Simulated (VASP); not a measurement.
Al2O3:

```
Al O
1.0
     2.37908    1.37356    4.32990
    -2.37908    1.37356    4.32990
     0.00000   -2.74712    4.32990
Al O
4 6
Direct
  0.35229 0.35229 0.35229
  0.14771 0.14771 0.14771
  0.64771 0.64771 0.64771
  0.85229 0.85229 0.85229
  0.55621 0.94379 0.25000
  0.25000 0.55621 0.94379
  0.94379 0.25000 0.55621
  0.44379 0.05621 0.75000
  0.75000 0.44379 0.05621
  0.05621 0.75000 0.44379
```

- Program: VASP 6.6.1
- Task: relaxation of cell and atoms
- Functional: LDA
- Potentials or basis: VASP PAW LDA potentials, release 64 (Al, O)
- Cutoff: 600 eV
- k mesh: 6 × 6 × 6
- Occupations: gaussian, width 0.02 eV
- Spin: no spin polarisation

At the start: pressure -4.5 GPa; volume 8.49 Å³/atom.

Where does the relaxation end?

Over 8 steps the energy falls by 2.3 meV/atom and the volume is 8.34 Å³/atom (-1.8 %); space group R-3c (No. 167, to 0.1 Å) before and after.

The path:
```
step  energy change (eV)  largest force (eV/Å)  pressure (GPa)  volume (Å³)
   1              0.0000                0.0810           -4.51        84.90
   2             -0.0036                0.0606            4.51        81.99
   3             -0.0229                0.0411            0.05        83.36
   4             -0.0229                0.0403            0.14        83.33
   5             -0.0231                0.0064            0.08        83.35
   6             -0.0231                0.0031            0.09        83.35
   7             -0.0231                0.0014           -0.06        83.40
   8             -0.0231                0.0013           -0.01        83.38
```

Final structure:
```yaml
crystal:
  lattice:
    - [2.36638, 1.36623, 4.29822]
    - [-2.36638, 1.36623, 4.29822]
    - [0.00000, -2.73246, 4.29822]
  atoms:
    - { symbol: Al, position: [0.35201, 0.35201, 0.35201] }
    - { symbol: Al, position: [0.14799, 0.14799, 0.14799] }
    - { symbol: Al, position: [0.64799, 0.64799, 0.64799] }
    - { symbol: Al, position: [0.85201, 0.85201, 0.85201] }
    - { symbol: O, position: [0.55573, 0.94427, 0.25000] }
    - { symbol: O, position: [0.25000, 0.55573, 0.94427] }
    - { symbol: O, position: [0.94427, 0.25000, 0.55573] }
    - { symbol: O, position: [0.44427, 0.05573, 0.75000] }
    - { symbol: O, position: [0.75000, 0.44427, 0.05573] }
    - { symbol: O, position: [0.05573, 0.75000, 0.44427] }
```

The LDA cell relaxation behind this (10 atoms in its input) took 18 min of wall time on one MPI rank of Intel Xeon 8259CL. The command was `mpirun -np 1 vasp_std > vasp.out`. The host was shared, so the time is rough.
